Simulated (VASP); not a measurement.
# MnSn3 (Fm-3m) in VASP: notebook, part 2 of 3

VASP 6.6.1. The steps go on from the part before.

### 4 Single point, PBE

This run uses another cell than the first one, of 25.67 Å³/atom.

File INCAR:

```
PREC = Accurate ; ENCUT = 520
EDIFF = 1E-6 ; ISMEAR = 0
SIGMA = 0.1 ; LREAL = F
LASPH = T ; NELM = 100
ALGO = Fast ; ISIF = 2
LWAVE = F ; LCHARG = F
GGA = PE ; NBANDS = 36
```

File KPOINTS:

```
Automatic mesh
0
Gamma
  10 10 10
```

File POSCAR:

```
MnSn3
1.0
    0.0000000000      3.7167177337      3.7167177337
    3.7167177337      0.0000000000      3.7167177337
    3.7167177337      3.7167177337      0.0000000000
Sn Mn
3 1
Direct
    0.2500000000      0.2500000000      0.2500000000
    0.7500000000      0.7500000000      0.7500000000
    0.5000000000      0.5000000000      0.5000000000
    0.0000000000      0.0000000000      0.0000000000
```

Potentials or basis: VASP PAW PBE potentials, release 64 (Sn_d, Mn_pv).

The run is started by

```
$ cat potpaw_PBE.64/Sn_d/POTCAR potpaw_PBE.64/Mn_pv/POTCAR > POTCAR
$ mpirun -np 1 vasp_std > vasp.out
```

OUTCAR:

```text
PREC = Accurate
   ENCUT = 520
   EDIFF = 1E-6
   ISMEAR = 0
   LREAL = F
   LASPH = T
   NELM = 100
   ISIF = 2
   GGA = PE

 ion  position               nearest neighbor table
   1  0.250  0.250  0.250-   4 3.22   4 3.22   4 3.22   3 3.22   4 3.22   3 3.22   3 3.22   3 3.22
                             2 3.72   2 3.72   2 3.72   2 3.72   2 3.72   2 3.72
   2  0.750  0.750  0.750-   3 3.22   3 3.22   3 3.22   3 3.22   4 3.22   4 3.22   4 3.22   4 3.22
                             1 3.72   1 3.72   1 3.72   1 3.72   1 3.72   1 3.72
   3  0.500  0.500  0.500-   1 3.22   1 3.22   1 3.22   1 3.22   2 3.22   2 3.22   2 3.22   2 3.22

   4  0.000  0.000  0.000-   2 3.22   2 3.22   2 3.22   1 3.22   2 3.22   1 3.22   1 3.22   1 3.22

  LATTYP: Found a face centered cubic cell.
 ALAT       =     7.4334354674

  Lattice vectors:

 A1 = (   0.0000000000,   3.7167177337,   3.7167177337)
 A2 = (   3.7167177337,   0.0000000000,   3.7167177337)
 A3 = (   3.7167177337,   3.7167177337,   0.0000000000)

Analysis of symmetry for initial positions (statically):
=====================================================================
 Subroutine PRICEL returns:
 Original cell was already a primitive cell.

 Routine SETGRP: Setting up the symmetry group for a
 face centered cubic supercell.

 Subroutine GETGRP returns: Found 48 space group operations
 (whereof 48 operations were pure point group operations)
 out of a pool of 48 trial point group operations.

The static configuration has the point symmetry O_h .

Analysis of symmetry for dynamics (positions and initial velocities):
=====================================================================
 Subroutine PRICEL returns:
 Original cell was already a primitive cell.

 Routine SETGRP: Setting up the symmetry group for a
 face centered cubic supercell.

 Subroutine GETGRP returns: Found 48 space group operations
 (whereof 48 operations were pure point group operations)
 out of a pool of 48 trial point group operations.

The dynamic configuration has the point symmetry O_h .

 Subroutine INISYM returns: Found 48 space group operations
 (whereof 48 operations are pure point group operations),
 and found     1 'primitive' translations

----------------------------------------------------------------------------------------

                                     Primitive cell

  volume of cell :     102.6854

  direct lattice vectors                    reciprocal lattice vectors
     0.000000000  3.716717734  3.716717734    -0.134527300  0.134527300  0.134527300
     3.716717734  0.000000000  3.716717734     0.134527300 -0.134527300  0.134527300
     3.716717734  3.716717734  0.000000000     0.134527300  0.134527300 -0.134527300

  length of vectors
     5.256232627  5.256232627  5.256232627     0.233008118  0.233008118  0.233008118

  position of ions in fractional coordinates (direct lattice)
     0.250000000  0.250000000  0.250000000
     0.750000000  0.750000000  0.750000000
     0.500000000  0.500000000  0.500000000
     0.000000000  0.000000000  0.000000000

  ion indices of the primitive-cell ions
   primitive index   ion index
                 1           1
                 2           2
                 3           3
                 4           4

----------------------------------------------------------------------------------------

 KPOINTS: Automatic mesh

Automatic generation of k-mesh.
 Grid dimensions read from file:
 generate k-points for:   10   10   10

 Generating k-lattice:

  Cartesian coordinates                     Fractional coordinates (reciprocal lattice)
    -0.013452730  0.013452730  0.013452730     0.100000000  0.000000000  0.000000000
     0.013452730 -0.013452730  0.013452730     0.000000000  0.100000000  0.000000000
     0.013452730  0.013452730 -0.013452730     0.000000000  0.000000000  0.100000000

  Length of vectors
     0.023300812  0.023300812  0.023300812

  Shift w.r.t. Gamma in fractional coordinates (k-lattice)
     0.000000000  0.000000000  0.000000000

 Subroutine IBZKPT returns following result:
 ===========================================

 Found     47 irreducible k-points:

 Following reciprocal coordinates:
            Coordinates               Weight
  0.000000  0.000000  0.000000      1.000000
  0.100000  0.000000  0.000000      8.000000
  0.200000  0.000000  0.000000      8.000000
  0.300000  0.000000  0.000000      8.000000
  0.400000  0.000000  0.000000      8.000000
  0.500000  0.000000  0.000000      4.000000
[... 16 lines left out ...]
  0.300000  0.300000  0.000000      6.000000
  0.400000  0.300000  0.000000     24.000000
 [... further k-points ...]
   k-points           NKPTS =     47   k-points in BZ     NKDIM =     47   number of bands    NBANDS=     36
   number of dos      NEDOS =    301   number of ions     NIONS =      4
   total plane-waves  NPLWV =  64000
   dimension x,y,z NGX =    40 NGY =   40 NGZ =   40
   dimension x,y,z NGXF=    80 NGYF=   80 NGZF=   80
   ions per type =               3   1
   NGX,Y,Z   is equivalent  to a cutoff of  12.65, 12.65, 12.65 a.u.
   NGXF,Y,Z  is equivalent  to a cutoff of  25.30, 25.30, 25.30 a.u.
 SYSTEM =  unknown system
   PREC   = accura    normal or accurate (medium, high low for compatibility)
   ISTART =      0    job   : 0-new  1-cont  2-samecut
   ICHARG =      2    charge: 1-file 2-atom 10-const
   ISPIN  =      1    spin polarized calculation?
   LNONCOLLINEAR =      F non collinear calculations
   LSORBIT =      F    spin-orbit coupling
   LASPH  =      T    aspherical Exc in radial PAW
   ENCUT  =  520.0 eV  38.22 Ry    6.18 a.u.   9.77  9.77  9.77*2*pi/ulx,y,z
   NELM   =    100;   NELMIN=  2; NELMDL= -5     # of ELM steps
   EDIFF  = 0.1E-05   stopping-criterion for ELM
   LREAL  =      F    real-space projection
   EDIFFG = 0.1E-04   stopping-criterion for IOM
   NSW    =      0    number of steps for IOM
   IBRION =     -1    ionic relax: 0-MD 1-quasi-New 2-CG
   NFREE  =      0    steps in history (QN), initial steepest desc. (CG)
   ISIF   =      2    stress and relaxation
   ISYM   =      2    0-nonsym 1-usesym 2-fastsym
   POTIM  = 0.5000    time-step for ionic-motion
   TEBEG  =    0.0;   TEEND  =   0.0 temperature during run
   PSTRESS=    0.0 pullay stress
   NELECT =      55.0000    total number of electrons
   NUPDOWN=      -1.0000    fix difference up-down
   EMIN   =  10.00;   EMAX   =-10.00  energy-range for DOS
   EFERMI =   0.00;   METHOD = LEGACY
   ISMEAR =     0;   SIGMA  =   0.10  broadening in eV -4-tet -1-fermi 0-gaus
   EFERMI_NEDOS =   21; number of points for ismear=-14 and -15
   IALGO  =     68    algorithm
   IMIX   =      4    mixing-type and parameters
     AMIX     =   0.40;   BMIX     =  1.00
     AMIX_MAG =   1.60;   BMIX_MAG =  1.00
  volume/ion in A,a.u.               =      25.67       173.24
  Fermi-wavevector in a.u.,A,eV,Ry     =   1.329514  2.512417 24.049749  1.767607
  Thomas-Fermi vector in A             =   2.458670
   LORBIT       =      0    0 simple, 1 ext, 2 COOP (PROOUT), +10 PAW based schemes
   GGA     = PE    functional components
   LHFCALC =     F    Hartree Fock is set to
   AEXX    =    0.0000 exact exchange contribution
   IVDW    =     0    specifies the selected vdW correction
   LEPSILON=     F    determine dielectric tensor
   LRPA    =     F    only Hartree local field effects (RPA)
 non-spin polarized calculation
 RMM-DIIS sequential band-by-band and
 Gauss-broadening in eV      SIGMA  =   0.10
  energy-cutoff  :      520.00
  volume of cell :      102.69
 maximum number of plane-waves:      2788
   NGX = 19   NGY = 19   NGZ = 19

 number of electron      55.0000013 magnetization

 Free energy of the ion-electron system (eV)
  ---------------------------------------------------
  ext. energy  EPLUGINS =         0.00000000
  ---------------------------------------------------
  free energy    TOTEN  =       -17.34460314 eV

  energy without entropy =      -17.28630161  energy(sigma->0) =      -17.31545237

 E-fermi :   7.0244     XC(G=0): -10.3636

 val. band max:        7.0201627037   @ k =   0.4000   0.3000   0.1000
 cond. band min:       7.0246362553   @ k =   0.4000   0.4000   0.0000
 fundamental gap:      0.0044735516
 Fermi energy:         7.0244269247

 k-point     1 :       0.0000    0.0000    0.0000
  band No.  band energies     occupation
      1     -40.3441      2.00000
      2     -40.3440      2.00000
      3     -40.3440      2.00000
      4     -14.4381      2.00000
      5     -14.4381      2.00000
      6     -14.4381      2.00000
[... 28 lines left out ...]
     35       8.8554      0.00000
     36      10.4240      0.00000
[... 866 lines left out ...]
      6     -14.4270      2.00000
[... 28 lines left out ...]
     35      12.2495      0.00000
     36      12.6420      0.00000

 [... further k-points ...]
[... 5 lines left out ...]
  --------------------------------------------------------------------------------------
  -------------------------------------------------------------------------------------
  Total       -5.0755252     -5.0755252     -5.0755252      0.0000000      0.0000000      0.0000000
  in kB      -79.1922787    -79.1922787    -79.1922787      0.0000000      0.0000000      0.0000000
  external PRESSURE =     -79.1922787 kB  Pullay stress =       0.0000000 kB

 VOLUME and BASIS-vectors are now :
 -----------------------------------------------------------------------------
  energy-cutoff  :      520.00
  volume of cell :      102.69
      direct lattice vectors                 reciprocal lattice vectors
     0.000000000  3.716717734  3.716717734    -0.134527300  0.134527300  0.134527300
     3.716717734  0.000000000  3.716717734     0.134527300 -0.134527300  0.134527300
     3.716717734  3.716717734  0.000000000     0.134527300  0.134527300 -0.134527300

 POSITION                                       TOTAL-FORCE (eV/Angst)
 -----------------------------------------------------------------------------------
      1.85836      1.85836      1.85836        -0.000000      0.000000      0.000000
      5.57508      5.57508      5.57508         0.000000     -0.000000      0.000000
      3.71672      3.71672      3.71672         0.000000      0.000000     -0.000000
      0.00000      0.00000      0.00000         0.000000      0.000000     -0.000000
 -----------------------------------------------------------------------------------
    total drift:                               -0.000000      0.000000      0.000000

  FREE ENERGIE OF THE ION-ELECTRON SYSTEM (eV)
  ---------------------------------------------------
  free  energy   TOTEN  =       -17.3446031401 eV

  energy  without entropy=      -17.2863016060  energy(sigma->0) =      -17.31545237
```

OSZICAR:

```text
N       E                     dE             d eps       ncg     rms          rms(c)
DAV:   1     0.581301453139E+03    0.58130E+03   -0.28177E+04  3480   0.230E+03
DAV:   2     0.572708577059E+02   -0.52403E+03   -0.51448E+03  3384   0.604E+02
DAV:   3    -0.153533654347E+02   -0.72624E+02   -0.70824E+02  3604   0.196E+02
DAV:   4    -0.193038051292E+02   -0.39504E+01   -0.38773E+01  3960   0.474E+01
DAV:   5    -0.194299060715E+02   -0.12610E+00   -0.12600E+00  4388   0.877E+00    0.178E+01
RMM:   6    -0.548358928681E+02   -0.35406E+02   -0.10468E+02  3782   0.455E+01    0.595E+01
RMM:   7    -0.193245705928E+02    0.35511E+02   -0.24378E+01  3819   0.228E+01    0.162E+01
RMM:   8    -0.173385254434E+02    0.19860E+01   -0.30053E+00  3777   0.681E+00    0.229E+00
RMM:   9    -0.175266544610E+02   -0.18813E+00   -0.51926E-01  3744   0.376E+00    0.598E+00
RMM:  10    -0.173438077669E+02    0.18285E+00   -0.23523E-01  3984   0.165E+00    0.235E-01
RMM:  11    -0.173450781909E+02   -0.12704E-02   -0.18177E-02  4444   0.704E-01    0.486E-01
RMM:  12    -0.173449106307E+02    0.16756E-03   -0.55006E-03  4361   0.443E-01    0.303E-01
RMM:  13    -0.173445929875E+02    0.31764E-03   -0.18338E-03  4995   0.192E-01    0.754E-02
RMM:  14    -0.173445961703E+02   -0.31827E-05   -0.26648E-04  4714   0.940E-02    0.303E-02
RMM:  15    -0.173446023430E+02   -0.61727E-05   -0.89887E-05  4794   0.458E-02    0.215E-02
RMM:  16    -0.173446031401E+02   -0.79711E-06   -0.99384E-06  3192   0.173E-02
   1 F= -.17344603E+02 E0= -.17315452E+02  d E =-.583015E-01
```

Run time: 4.3 min. Hardware: 1 thread of AMD EPYC 9R14 (Zen 4), shared host; peak memory 0.3 GiB.

What came out:

```yaml
Free_energy: -17.3446 eV
Pressure: -7.9 GPa
Band_gap_on_the_k_mesh: zero (an odd number of electrons rules out a gap without spin polarisation)
```

Levels at points of the mesh, in eV from the Fermi level:
```csv
k point,band 25,band 26,band 27,band 28,band 29,band 30,band 31,band 32
"(0.00, 0.00, 0.00)",-0.66,-0.66,-0.66,-0.25,-0.25,1.31,1.31,1.31
"(0.50, 0.00, 0.00)",-0.63,-0.63,-0.28,-0.28,0.52,0.68,0.68,2.72
"(0.50, 0.50, 0.00)",-0.33,-0.33,-0.13,0.07,0.36,3.23,3.69,3.69
```

Caveat: the cell stands under tension; spin-orbit coupling is left out, which moves the levels of the heavy elements; the run has no spin polarisation.

(Part 2 of 3 ends here.)
